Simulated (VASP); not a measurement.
# Re (P6_3/mmc) in VASP: further runs

Re is run at these levels: PBE; tasks: relaxation of cell and atoms, single point.

Program: VASP 6.6.1. These are calculated values, not measurements. Logs are shortened: lines on timing, memory, paths and dates and some standing lists are left out, and cuts for length are marked.

### Step 1. The cell of the first run

Symmetry: P6_3/mmc, No. 194, hexagonal system. The conventional cell has a = 2.766 Å, b = 2.766 Å, c = 8.939 Å, α = 90.00°, β = 90.00°, γ = 120.00°. Re (site symmetry -3m) has 12 Re at 2.75 to 2.77 Å within 3.6 Å. Re (site symmetry -6m2) has 12 Re at 2.75 to 2.77 Å within 3.6 Å.

### Step 2. Relaxation of cell and atoms, PBE, target pressure 20 GPa, at which the enthalpy is minimised

Input file INCAR:

```
SYSTEM = Re
ALGO = Normal ; EDIFF = 1E-7
EDIFFG = -0.01 ; ENCUT = 600
GGA = PE ; GGA_COMPAT = .False.
IBRION = 2 ; ISIF = 3
ISMEAR = 1 ; LASPH = .True.
LCHARG = .False. ; LREAL = .False.
LWAVE = .False. ; NELM = 120
NELMIN = 4 ; NSW = 100
PREC = Accurate ; PSTRESS = 200.0
SIGMA = 0.1
```

Input file KPOINTS:

```
k-points
0
Gamma
  10 10 3
  0 0 0
```

Input file POSCAR:

```
Re
1.0
    2.7663870000      0.0000000000      0.0000000000
   -1.3831940000      2.3957620000      0.0000000000
    0.0000000000      0.0000000000      8.9388450000
Re
4
Direct
    0.0000000000      0.0000000000      0.0000000000
    0.3333333333      0.6666666667      0.2500000000
    0.0000000000      0.0000000000      0.5000000000
    0.6666666667      0.3333333333      0.7500000000
```

Potentials or basis: VASP PAW PBE potentials, release 64 (Re).

Command:

```sh
$ cat potpaw_PBE.64/Re/POTCAR > POTCAR
$ mpirun -np 1 vasp_std > vasp.out
```

OUTCAR:

```text
SYSTEM = Re
   EDIFF = 1E-7
   EDIFFG = -0.01
   ENCUT = 600
   GGA = PE
   IBRION = 2
   ISIF = 3
   ISMEAR = 1
   LASPH = .True.
   LREAL = .False.
   NELM = 120
   NELMIN = 4
   NSW = 100
   PREC = Accurate
   PSTRESS = 200.0

 ion  position               nearest neighbor table
   1  0.000  0.000  0.000-   4 2.75   2 2.75   4 2.75   2 2.75   4 2.75   2 2.75
   2  0.333  0.667  0.250-   1 2.75   3 2.75   1 2.75   3 2.75   1 2.75   3 2.75
   3  0.000  0.000  0.500-   4 2.75   2 2.75   4 2.75   2 2.75   4 2.75   2 2.75
   4  0.667  0.333  0.750-   1 2.75   3 2.75   1 2.75   3 2.75   1 2.75   3 2.75

  LATTYP: Found a hexagonal cell.
 ALAT       =     2.7663870000
 C/A-ratio  =     3.2312344585

  Lattice vectors:

 A1 = (   2.7663870000,   0.0000000000,   0.0000000000)
 A2 = (  -1.3831940000,   2.3957620000,   0.0000000000)
 A3 = (   0.0000000000,   0.0000000000,   8.9388450000)

Analysis of symmetry for initial positions (statically):
=====================================================================
 Subroutine PRICEL returns:
 Original cell was already a primitive cell.

 Routine SETGRP: Setting up the symmetry group for a
 hexagonal supercell.

 Subroutine GETGRP returns: Found 24 space group operations
 (whereof 12 operations were pure point group operations)
 out of a pool of 24 trial point group operations.

The static configuration has the point symmetry D_3d.
 The point group associated with its full space group is D_6h.

Analysis of symmetry for dynamics (positions and initial velocities):
=====================================================================
 Subroutine PRICEL returns:
 Original cell was already a primitive cell.

 Routine SETGRP: Setting up the symmetry group for a
 hexagonal supercell.

 Subroutine GETGRP returns: Found 24 space group operations
 (whereof 12 operations were pure point group operations)
 out of a pool of 24 trial point group operations.

The dynamic configuration has the point symmetry D_3d.
 The point group associated with its full space group is D_6h.

 Subroutine INISYM returns: Found 24 space group operations
 (whereof 12 operations are pure point group operations),
 and found     1 'primitive' translations

----------------------------------------------------------------------------------------

                                     Primitive cell

  volume of cell :      59.2431

  direct lattice vectors                    reciprocal lattice vectors
     2.766387000  0.000000000  0.000000000     0.361482323  0.208701941  0.000000000
    -1.383194000  2.395762000  0.000000000     0.000000000  0.417403732  0.000000000
[... 95 lines left out ...]
   ISIF   =      3    stress and relaxation
   ISYM   =      2    0-nonsym 1-usesym 2-fastsym
   POTIM  = 0.5000    time-step for ionic-motion
   TEBEG  =    0.0;   TEEND  =   0.0 temperature during run
   PSTRESS=  200.0 pullay stress
   NELECT =      28.0000    total number of electrons
   NUPDOWN=      -1.0000    fix difference up-down
   EMIN   =  10.00;   EMAX   =-10.00  energy-range for DOS
   EFERMI =   0.00;   METHOD = LEGACY
   ISMEAR =     1;   SIGMA  =   0.10  broadening in eV -4-tet -1-fermi 0-gaus
   EFERMI_NEDOS =   21; number of points for ismear=-14 and -15
   IALGO  =     38    algorithm
   IMIX   =      4    mixing-type and parameters
     AMIX     =   0.40;   BMIX     =  1.00
     AMIX_MAG =   1.60;   BMIX_MAG =  1.00
  volume/ion in A,a.u.               =      14.81        99.95
  Fermi-wavevector in a.u.,A,eV,Ry     =   1.275209  2.409796 22.125236  1.626159
  Thomas-Fermi vector in A             =   2.407934
   LORBIT       =      0    0 simple, 1 ext, 2 COOP (PROOUT), +10 PAW based schemes
   GGA     = PE    functional components
   LHFCALC =     F    Hartree Fock is set to
   AEXX    =    0.0000 exact exchange contribution
   IVDW    =     0    specifies the selected vdW correction
   LEPSILON=     F    determine dielectric tensor
   LRPA    =     F    only Hartree local field effects (RPA)
 conjugate gradient relaxation of ions
 non-spin polarized calculation
 Methfessel and Paxton  Order N= 1 SIGMA  =   0.10
  energy-cutoff  :      600.00
  volume of cell :       59.24
 maximum number of plane-waves:      2016
 NGX is ok and might be reduce to    24

--------------------------------------- Ionic step        1  -------------------------------------------

 number of electron      27.9999999 magnetization

 Free energy of the ion-electron system (eV)
  ---------------------------------------------------
  ext. energy  EPLUGINS =         0.00000000
  ---------------------------------------------------
  free energy    TOTEN  =       -49.68863559 eV

  energy without entropy =      -49.69052156  energy(sigma->0) =      -49.68926424

------------------------ aborting loop because EDIFF is reached ----------------------------------------

  FORCE on cell =-STRESS in cart. coord.  units (eV):
  Direction    XX          YY          ZZ          XY          YZ          ZX
  --------------------------------------------------------------------------------------
  -------------------------------------------------------------------------------------
  Total        1.0858350      1.0858355      0.8621678     -0.0000002      0.0000000     -0.0000000
  in kB       29.3654315     29.3654457     23.3165542     -0.0000061      0.0000000     -0.0000000
  external PRESSURE =    -172.6508562 kB  Pullay stress =     200.0000000 kB
[... 27 lines left out ...]
--------------------------------------- Ionic step        2  -------------------------------------------

 number of electron      27.9999998 magnetization

 E-fermi :  11.2816     XC(G=0): -15.0513

 val. band max:       11.2462877901   @ k =   0.3000   0.0000   0.0000
 cond. band min:      11.3101862401   @ k =   0.1000   0.0000   0.0000
 fundamental gap:      0.0638984500
 Fermi energy:        11.2816239029

 k-point     1 :       0.0000    0.0000    0.0000
  band No.  band energies     occupation
      1      -0.3720      2.00000
      2       2.3550      2.00000
      3       2.4320      2.00000
      4       2.5464      2.00000
      5       7.9180      2.00000
      6       8.0549      2.00000
[... 654 lines left out ...]
--------------------------------------- Ionic step        6  -------------------------------------------

 number of electron      28.0000000 magnetization

 Free energy of the ion-electron system (eV)
  ---------------------------------------------------
  ext. energy  EPLUGINS =         0.00000000
  ---------------------------------------------------
  free energy    TOTEN  =       -49.52559596 eV

  energy without entropy =      -49.52585270  energy(sigma->0) =      -49.52568154

 E-fermi :   8.4661     XC(G=0): -13.9189

 val. band max:        8.4440119568   @ k =   0.3000   0.0000   0.0000
 cond. band min:       8.4864772932   @ k =   0.3000   0.1000   0.0000
 fundamental gap:      0.0424653364
 Fermi energy:         8.4661176550

 k-point     1 :       0.0000    0.0000    0.0000
  band No.  band energies     occupation
      1      -1.7895      2.00000
      2       0.5742      2.00000
      3       0.6905      2.00000
      4       1.4580      2.00000
      5       5.7512      2.00000
      6       5.8613      2.00000
[... 530 lines left out ...]
  energy  without entropy=      -49.5258526963  energy(sigma->0) =      -49.52568154

  enthalpy is  TOTEN    =       -42.4261325101 eV   P V=        7.0994634488

 reached required accuracy - stopping structural energy minimisation
```

It took 2.9 min on 1 thread of Intel Xeon (Emerald Rapids), shared host; peak memory 0.22 GiB.

Results:

| Quantity | Value |
| --- | --- |
| Free energy | -49.5256 eV |
| Relaxed volume | 14.22 Å³/atom |
| Relaxed cell | a = 2.730 Å, b = 2.730 Å, c = 8.809 Å, α = 90.00°, β = 90.00°, γ = 120.00° |
| Space group after relaxing (to 0.1 Å) | P6_3/mmc (No. 194) |
| Energy change on relaxing (the run minimises the enthalpy) | +40.8 meV/atom |
| Ionic steps | 6 |
| Pressure after relaxing | 20.0 GPa |
| Band gap on the k mesh | zero (bands 14 and 15 overlap by 2.66 eV) |

The path:
```tsv
step	energy change (eV)	largest force (eV/Å)	pressure (GPa)	volume (Å³)
1	0.0000	0.0000	2.73	59.24
2	5.2133	0.0000	158.93	46.59
3	0.1357	0.0000	18.16	57.10
4	0.1569	0.0000	19.59	56.92
5	0.1632	0.0000	20.00	56.87
6	0.1630	0.0000	20.00	56.87
```

Final structure:
```cif
data_structure
_symmetry_space_group_name_H-M 'P 1'
_symmetry_Int_Tables_number 1
_cell_length_a 2.7303
_cell_length_b 2.7303
_cell_length_c 8.8094
_cell_angle_alpha 90.000
_cell_angle_beta 90.000
_cell_angle_gamma 120.000
_cell_volume 56.87
loop_
_atom_site_label
_atom_site_type_symbol
_atom_site_fract_x
_atom_site_fract_y
_atom_site_fract_z
_atom_site_occupancy
Re1 Re 0.00000 0.00000 0.00000 1
Re2 Re 0.33333 0.66667 0.25000 1
Re3 Re 0.00000 0.00000 0.50000 1
Re4 Re 0.66667 0.33333 0.75000 1
```

Caveat: the cell is relaxed towards a set pressure, so the run minimises the enthalpy, not the energy; the highest band is partly filled, so the run has too few bands; spin-orbit coupling is left out, which moves the levels of the heavy elements.

### Step 3. Single point, PBE

This run uses another cell than the first one, of 14.55 Å³/atom.

Input file INCAR:

```
SYSTEM = Re
PREC     = Accurate       ! precision mode
ENCUT    = 600            ! plane-wave cutoff, eV
EDIFF    = 1E-6           ! SCF threshold, eV
ISMEAR   = 1              ! smearing method
SIGMA    = 0.1            ! smearing width, eV
LREAL    = .False.        ! projectors in reciprocal space
LASPH    = .True.         ! aspherical terms in the spheres
NELM     = 120            ! most SCF steps
ALGO     = Normal         ! electronic algorithm
ISIF     = 2              ! what is computed and relaxed
LWAVE    = .False.        ! write WAVECAR
LCHARG   = .False.        ! write CHGCAR
GGA      = PE             ! functional
NBANDS   = 22             ! bands
GGA_COMPAT= .False.
```

Input file KPOINTS:

```
Automatic mesh
0
Gamma
  10 10 3
  0 0 0
```

Input file POSCAR:

```
Re
1.0
    2.7514064049      0.0000002871      0.0000000000
   -1.3757034511      2.3827876992      0.0000000000
    0.0000000000      0.0000000000      8.8774739601
Re
4
Direct
    0.0000000000      0.0000000000      0.0000000000
    0.3333333333      0.6666666667      0.2500000000
    0.0000000000      0.0000000000      0.5000000000
    0.6666666667      0.3333333333      0.7500000000
```

Potentials or basis: VASP PAW PBE potentials, release 64 (Re).

Command:

```sh
$ cat potpaw_PBE.64/Re/POTCAR > POTCAR
$ mpirun -np 1 vasp_std > vasp.out
```

Wall time 1.7 min (1 thread of Intel Xeon 8481C, shared host); peak memory 0.2 GiB.

The run converged. Its results:

* Free energy: -49.6480 eV
* Pressure: 9.9 GPa
* Band gap on the k mesh: zero (bands 14 and 15 overlap by 2.54 eV)

Levels at points of the mesh, in eV from the Fermi level:
| k point | band 10 | band 11 | band 12 | band 13 | band 14 | band 15 | band 16 | band 17 | band 18 | band 19 |
| --- | --- | --- | --- | --- | --- | --- | --- | --- | --- | --- |
| (0.00, 0.00, 0.00) | -2.01 | -1.71 | -1.28 | -1.28 | -1.20 | -1.20 | 0.49 | 0.58 | 0.58 | 1.47 |
| (0.50, 0.00, 0.00) | -2.14 | -0.87 | 0.25 | 0.26 | 1.14 | 2.10 | 3.93 | 3.94 | 4.07 | 4.21 |

Caveat: the cell stands under pressure; spin-orbit coupling is left out, which moves the levels of the heavy elements.

### Step 4. Relaxation of cell and atoms, PBE

Input file INCAR:

```
SYSTEM = Re
PREC = Accurate
ENCUT = 600
EDIFF = 1E-7
ISMEAR = 1
SIGMA = 0.1
LREAL = .FALSE.
LASPH = .TRUE.
NELM = 120
ALGO = Normal
ISIF = 3
LWAVE = .FALSE.
LCHARG = .FALSE.
GGA = PE
IBRION = 2
NSW = 100
EDIFFG = -0.01
GGA_COMPAT = .FALSE.
NELMIN = 4
```

Input file KPOINTS:

```
Automatic mesh
0
G
  10 10 3
  0 0 0
```

Input file POSCAR:

```
Re
1.0
    2.7663870000      0.0000000000      0.0000000000
   -1.3831940000      2.3957620000      0.0000000000
    0.0000000000      0.0000000000      8.9388450000
Re
4
Direct
    0.0000000000      0.0000000000      0.0000000000
    0.3333333333      0.6666666667      0.2500000000
    0.0000000000      0.0000000000      0.5000000000
    0.6666666667      0.3333333333      0.7500000000
```

Command:

```sh
$ cat potpaw_PBE.64/Re/POTCAR > POTCAR
$ mpirun -np 1 vasp_std > vasp.out
```

Wall time 4.8 min (1 thread of AMD EPYC (Zen 3), shared host); peak memory 0.19 GiB.

Results (log left out):

- Free energy: -49.6924 eV
- Relaxed volume: 14.92 Å³/atom
- Relaxed cell: a = 2.775 Å, b = 2.775 Å, c = 8.949 Å, α = 90.00°, β = 90.00°, γ = 120.00°
- Space group after relaxing (to 0.1 Å): P6_3/mmc (No. 194)
- Energy gained by relaxing: 0.9 meV/atom
- Ionic steps: 6
- Pressure after relaxing: 0.0 GPa
- Band gap on the k mesh: zero (bands 14 and 15 overlap by 2.43 eV)

Step by step:
| step | energy change (eV) | largest force (eV/Å) | pressure (GPa) | volume (Å³) |
| --- | --- | --- | --- | --- |
| 1 | 0.0000 | 0.0000 | 2.73 | 59.24 |
| 2 | 0.0540 | 0.0000 | -10.16 | 61.44 |
| 3 | -0.0036 | 0.0000 | -0.05 | 59.68 |
| 4 | -0.0037 | 0.0000 | 0.00 | 59.67 |
| 5 | -0.0037 | 0.0000 | 0.04 | 59.67 |
| 6 | -0.0037 | 0.0000 | 0.04 | 59.67 |

Final structure:
```xyz
4
Lattice="2.7746 0.0000 0.0000 -1.3873 2.4029 0.0000 0.0000 0.0000 8.9495" Properties=species:S:1:pos:R:3 pbc="T T T"
Re    0.0000    0.0000    0.0000
Re    0.0000    1.6019    2.2374
Re    0.0000    0.0000    4.4747
Re    1.3873    0.8010    6.7121
```

Levels at points of the mesh, in eV from the Fermi level:
| k point | band 11 | band 12 | band 13 | band 14 | band 15 | band 16 | band 17 | band 18 |
| --- | --- | --- | --- | --- | --- | --- | --- | --- |
| (0.00, 0.00, 0.00) | -1.64 | -1.22 | -1.22 | -1.15 | -1.15 | 0.45 | 0.57 | 0.57 |
| (0.50, 0.00, 0.00) | -0.84 | 0.25 | 0.26 | 1.08 | 2.01 | 3.78 | 3.79 | 3.94 |

Caveat: the highest band is partly filled, so the run has too few bands; spin-orbit coupling is left out, which moves the levels of the heavy elements.

### Step 5. The runs side by side

```tsv
task	cell	gap on the mesh (eV)	pressure (GPa)
relaxation of cell and atoms	relaxed to 20 GPa from a = 2.766, b = 2.766, c = 8.939 Å, angles 90.0, 90.0, 120.0°, 4 atoms	none	20.0
single point	a = 2.751, b = 2.751, c = 8.877 Å, angles 90.0, 90.0, 120.0°, 4 atoms	none	9.9
relaxation of cell and atoms	relaxed from a = 2.766, b = 2.766, c = 8.939 Å, angles 90.0, 90.0, 120.0°, 4 atoms	none	0.0
```

Alike in all rows: level PBE; potentials or basis VASP PAW PBE potentials, release 64 (Re); no spin polarisation; k mesh 10 × 10 × 3; cutoff (eV) 600; smearing methfessel-paxton 0.1 eV.

Caveats: spin-orbit coupling is left out, which moves the levels of the heavy elements; the highest band is partly filled, so the run has too few bands (at least some runs); the cell is relaxed towards a set pressure, so the run minimises the enthalpy, not the energy (at least some runs); the cell stands under pressure (at least some runs).

Total energies depend on the potentials used, so only differences within one code and one set of settings carry meaning.

The gap in the log of VASP goes by the Fermi energy; the results here count the filled bands.